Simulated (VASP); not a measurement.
# P3C (Fm-3m) in VASP: a series of runs

Runs on P3C. Level: PBE+D3(BJ). Tasks: single point.

Program: VASP 6.6.1. These are calculated values, not measurements. Logs are shortened: lines on timing, memory, paths and dates and some standing lists are left out, and cuts for length are marked.

### Step 1. The cell of the first run

Symmetry: Fm-3m, No. 225, cubic system. Conventional cell: a = 5.658 Å, b = 5.658 Å, c = 5.658 Å, α = 90.00°, β = 90.00°, γ = 90.00°. Within 3.2 Å of P (site symmetry -43m) lie 10 P at 2.45 to 2.83 Å and 4 C at 2.45 Å. P (site symmetry m-3m) has 8 P at 2.45 Å and 6 C at 2.83 Å within 3.2 Å. C (site symmetry m-3m) has 14 P at 2.45 to 2.83 Å within 3.2 Å.

The cell was generated, and may not be a known phase.

### Step 2. Single point, PBE+D3(BJ)

Input file INCAR:

```
SYSTEM = P3C
PREC = Accurate ; ENCUT = 600
EDIFF = 1E-6 ; ISMEAR = 0
SIGMA = 0.1 ; LREAL = .False.
LASPH = .True. ; NELM = 120
ALGO = Normal ; ISIF = 2
LWAVE = .False. ; LCHARG = .False.
GGA = PE ; IVDW = 12
NBANDS = 18 ; GGA_COMPAT = .False.
```

Input file KPOINTS:

```
Automatic mesh
0
Gamma
  14 14 14
  0 0 0
```

Input file POSCAR:

```
P3C
1.0
    0.0000000000      2.8292215035      2.8292215035
    2.8292215035      0.0000000000      2.8292215035
    2.8292215035      2.8292215035      0.0000000000
P C
3 1
Direct
    0.2500000000      0.2500000000      0.2500000000
    0.7500000000      0.7500000000      0.7500000000
    0.5000000000      0.5000000000      0.5000000000
    0.0000000000      0.0000000000      0.0000000000
```

Potentials or basis: VASP PAW PBE potentials, release 64 (P, C).

Command:

```sh
> cat potpaw_PBE.64/P/POTCAR potpaw_PBE.64/C/POTCAR > POTCAR
> mpirun -np 1 vasp_std > vasp.out
```

OUTCAR:

```text
SYSTEM = P3C
   PREC = Accurate
   ENCUT = 600
   EDIFF = 1E-6
   ISMEAR = 0
   LREAL = .False.
   LASPH = .True.
   NELM = 120
   ISIF = 2
   GGA = PE
   IVDW = 12
 IVDW          = 12

 ion  position               nearest neighbor table
   1  0.250  0.250  0.250-   4 2.45   4 2.45   3 2.45   4 2.45   3 2.45   3 2.45   4 2.45   3 2.45
                             2 2.83   2 2.83   2 2.83   2 2.83   2 2.83   2 2.83
   2  0.750  0.750  0.750-   3 2.45   3 2.45   3 2.45   4 2.45   4 2.45   4 2.45   3 2.45   4 2.45
                             1 2.83   1 2.83   1 2.83   1 2.83   1 2.83   1 2.83
   3  0.500  0.500  0.500-   1 2.45   1 2.45   1 2.45   2 2.45   2 2.45   2 2.45   1 2.45   2 2.45

   4  0.000  0.000  0.000-   2 2.45   2 2.45   1 2.45   2 2.45   1 2.45   1 2.45   2 2.45   1 2.45

  LATTYP: Found a face centered cubic cell.
 ALAT       =     5.6584430070

  Lattice vectors:

 A1 = (   0.0000000000,   2.8292215035,   2.8292215035)
 A2 = (   2.8292215035,   0.0000000000,   2.8292215035)
 A3 = (   2.8292215035,   2.8292215035,   0.0000000000)

Analysis of symmetry for initial positions (statically):
=====================================================================
 Subroutine PRICEL returns:
 Original cell was already a primitive cell.

 Routine SETGRP: Setting up the symmetry group for a
 face centered cubic supercell.

 Subroutine GETGRP returns: Found 48 space group operations
 (whereof 48 operations were pure point group operations)
 out of a pool of 48 trial point group operations.

The static configuration has the point symmetry O_h .

Analysis of symmetry for dynamics (positions and initial velocities):
=====================================================================
 Subroutine PRICEL returns:
 Original cell was already a primitive cell.

 Routine SETGRP: Setting up the symmetry group for a
 face centered cubic supercell.

 Subroutine GETGRP returns: Found 48 space group operations
 (whereof 48 operations were pure point group operations)
 out of a pool of 48 trial point group operations.

The dynamic configuration has the point symmetry O_h .

 Subroutine INISYM returns: Found 48 space group operations
 (whereof 48 operations are pure point group operations),
 and found     1 'primitive' translations

----------------------------------------------------------------------------------------

                                     Primitive cell

  volume of cell :      45.2930

  direct lattice vectors                    reciprocal lattice vectors
     0.000000000  2.829221503  2.829221503    -0.176727061  0.176727061  0.176727061
     2.829221503  0.000000000  2.829221503     0.176727061 -0.176727061  0.176727061
     2.829221503  2.829221503  0.000000000     0.176727061  0.176727061 -0.176727061

[... 94 lines left out ...]
   ISYM   =      2    0-nonsym 1-usesym 2-fastsym
   POTIM  = 0.5000    time-step for ionic-motion
   TEBEG  =    0.0;   TEEND  =   0.0 temperature during run
   PSTRESS=    0.0 pullay stress
   NELECT =      19.0000    total number of electrons
   NUPDOWN=      -1.0000    fix difference up-down
   EMIN   =  10.00;   EMAX   =-10.00  energy-range for DOS
   EFERMI =   0.00;   METHOD = LEGACY
   ISMEAR =     0;   SIGMA  =   0.10  broadening in eV -4-tet -1-fermi 0-gaus
   EFERMI_NEDOS =   21; number of points for ismear=-14 and -15
   IALGO  =     38    algorithm
   IMIX   =      4    mixing-type and parameters
     AMIX     =   0.40;   BMIX     =  1.00
     AMIX_MAG =   1.60;   BMIX_MAG =  1.00
  volume/ion in A,a.u.               =      11.32        76.41
  Fermi-wavevector in a.u.,A,eV,Ry     =   1.225507  2.315872 20.434142  1.501867
  Thomas-Fermi vector in A             =   2.360542
   LORBIT       =      0    0 simple, 1 ext, 2 COOP (PROOUT), +10 PAW based schemes
   GGA     = PE    functional components
   LHFCALC =     F    Hartree Fock is set to
   AEXX    =    0.0000 exact exchange contribution
   IVDW    =    12    specifies the selected vdW correction
   LEPSILON=     F    determine dielectric tensor
   LRPA    =     F    only Hartree local field effects (RPA)
 non-spin polarized calculation
 Gauss-broadening in eV      SIGMA  =   0.10
  energy-cutoff  :      600.00
  volume of cell :       45.29
 maximum number of plane-waves:      1526
   NGX = 15   NGY = 15   NGZ = 15

 number of electron      19.0000003 magnetization

 Free energy of the ion-electron system (eV)
  ---------------------------------------------------
  ext. energy  EPLUGINS =         0.00000000
  ---------------------------------------------------
  free energy    TOTEN  =       -18.97647247 eV

  energy without entropy =      -18.96886343  energy(sigma->0) =      -18.97266795

 E-fermi :  10.8939     XC(G=0): -12.1779

 val. band max:       10.8753808203   @ k =   0.2143   0.1429   0.0000
 cond. band min:      10.9295606545   @ k =  -0.2857   0.2857   0.0000
 fundamental gap:      0.0541798343
 Fermi energy:        10.8939221844

 k-point     1 :       0.0000    0.0000    0.0000
  band No.  band energies     occupation
      1      -6.8609      2.00000
      2       3.5989      2.00000
      3       4.2144      2.00000
      4       6.5032      2.00000
      5       6.5032      2.00000
      6       6.5032      2.00000
[... 481 lines left out ...]
      5       3.9203      2.00000
      6       5.5201      2.00000
[... 10 lines left out ...]
     17      17.7879      0.00000
     18      19.4835      0.00000

 [... further k-points ...]

------------------------ aborting loop because EDIFF is reached ----------------------------------------

 Edisp (eV)   -1.77080

 E8    (eV) :    -0.6453

  FORCE on cell =-STRESS in cart. coord.  units (eV):
  Direction    XX          YY          ZZ          XY          YZ          ZX
  --------------------------------------------------------------------------------------
  -------------------------------------------------------------------------------------
  Total      -0.07487    -0.07487    -0.07487     0.00000    -0.00000    -0.00000
  in kB      -2.64842    -2.64842    -2.64842     0.00000    -0.00000    -0.00000
  external pressure =       -2.65 kB  Pullay stress =        0.00 kB

 VOLUME and BASIS-vectors are now :
 -----------------------------------------------------------------------------
  energy-cutoff  :      600.00
  volume of cell :       45.29
      direct lattice vectors                 reciprocal lattice vectors
     0.000000000  2.829221503  2.829221503    -0.176727061  0.176727061  0.176727061
     2.829221503  0.000000000  2.829221503     0.176727061 -0.176727061  0.176727061
     2.829221503  2.829221503  0.000000000     0.176727061  0.176727061 -0.176727061

 POSITION                                       TOTAL-FORCE (eV/Angst)
 -----------------------------------------------------------------------------------
      1.41461      1.41461      1.41461        -0.000000     -0.000000     -0.000000
      4.24383      4.24383      4.24383         0.000000      0.000000      0.000000
      2.82922      2.82922      2.82922        -0.000000      0.000000      0.000000
      0.00000      0.00000      0.00000        -0.000000      0.000000      0.000000
 -----------------------------------------------------------------------------------
    total drift:                                0.000000     -0.000000      0.000000

  FREE ENERGIE OF THE ION-ELECTRON SYSTEM (eV)
  ---------------------------------------------------
  free  energy   TOTEN  =       -20.7472757155 eV

  energy  without entropy=      -20.7396666726  energy(sigma->0) =      -20.74347119
```

It took 94 s on 1 thread of Intel Xeon 8481C, shared host; peak memory 0.23 GiB.

What came out:

| Property | Result |
| --- | --- |
| Free energy | -20.7473 eV |
| Pressure | -0.3 GPa |
| Band gap on the k mesh | zero (an odd number of electrons rules out a gap without spin polarisation) |
| Dispersion energy per atom | -0.443 eV |

Caveat: an odd number of electrons without spin polarisation forces a metal; a magnetic or distorted state may lie lower.

### Step 3. Single point, PBE+D3(BJ), collinear spin

This run uses another cell than the first one, of 11.44 Å³/atom.

Input file INCAR:

```
SYSTEM = P3C
  PREC = Accurate
  ENCUT = 600
  EDIFF = 1E-6
  ISMEAR = 0
  SIGMA = 0.1
  LREAL = .False.
  LASPH = .True.
  NELM = 200
  ALGO = Normal
  ISIF = 2
  LWAVE = .False.
  LCHARG = .False.
  ISPIN = 2
  MAGMOM = 0 0 0 1
  LORBIT = 11
  GGA = PE
  IVDW = 12
  NBANDS = 22
  GGA_COMPAT = .False.
```

Input file KPOINTS:

```
regular mesh
0
Gamma
  4 4 4
  0 0 0
```

Input file POSCAR:

```
P3C
1.0
    0.0000000000      2.8392600787      2.8392600787
    2.8392600787      0.0000000000      2.8392600787
    2.8392600787      2.8392600787      0.0000000000
P C
3 1
Direct
    0.2500000000      0.2500000000      0.2500000000
    0.7500000000      0.7500000000      0.7500000000
    0.5000000000      0.5000000000      0.5000000000
    0.0000000000      0.0000000000      0.0000000000
```

Potentials or basis: VASP PAW PBE potentials, release 64 (P, C).

Command:

```sh
> cat potpaw_PBE.64/P/POTCAR potpaw_PBE.64/C/POTCAR > POTCAR
> mpirun -np 1 vasp_std > vasp.out
```

It used 24 s of CPU time on 1 thread of Intel Xeon 8481C, on a shared host.

It converged, with:

- Free energy: -20.8572 eV
- Pressure: -0.6 GPa
- Net moment: 0.00 μB per cell
- Valence electrons inside the program's atomic spheres: P 2.33, 2.39 (each value once); C 2.11
- Dispersion energy per atom: -0.438 eV

Levels at points of the mesh, in eV from the Fermi level:
Spin up:
| k point | band 7 | band 8 | band 9 | band 10 | band 11 | band 12 | band 13 | band 14 |
| --- | --- | --- | --- | --- | --- | --- | --- | --- |
| (0.00, 0.00, 0.00) | -4.60 | -4.60 | -4.60 | -2.95 | -2.64 | -2.64 | -2.64 | 2.86 |
| (0.50, 0.00, 0.00) | -5.48 | -5.48 | -0.25 | -0.05 | 1.40 | 1.40 | 3.07 | 3.07 |
| (0.50, 0.50, 0.00) | 0.43 | 0.43 | 1.40 | 1.52 | 1.52 | 1.54 | 3.13 | 3.70 |
Spin down:
```csv
k point,band 7,band 8,band 9,band 10,band 11,band 12,band 13,band 14
"(0.00, 0.00, 0.00)",-4.60,-4.60,-4.60,-2.95,-2.64,-2.64,-2.64,2.86
"(0.50, 0.00, 0.00)",-5.48,-5.48,-0.25,-0.05,1.40,1.40,3.07,3.07
"(0.50, 0.50, 0.00)",0.43,0.43,1.40,1.52,1.52,1.54,3.13,3.70
```

Caveat: the k points lie up to 0.48 Å⁻¹ apart.

The gap in the log of VASP goes by the Fermi energy; the results here count the filled bands.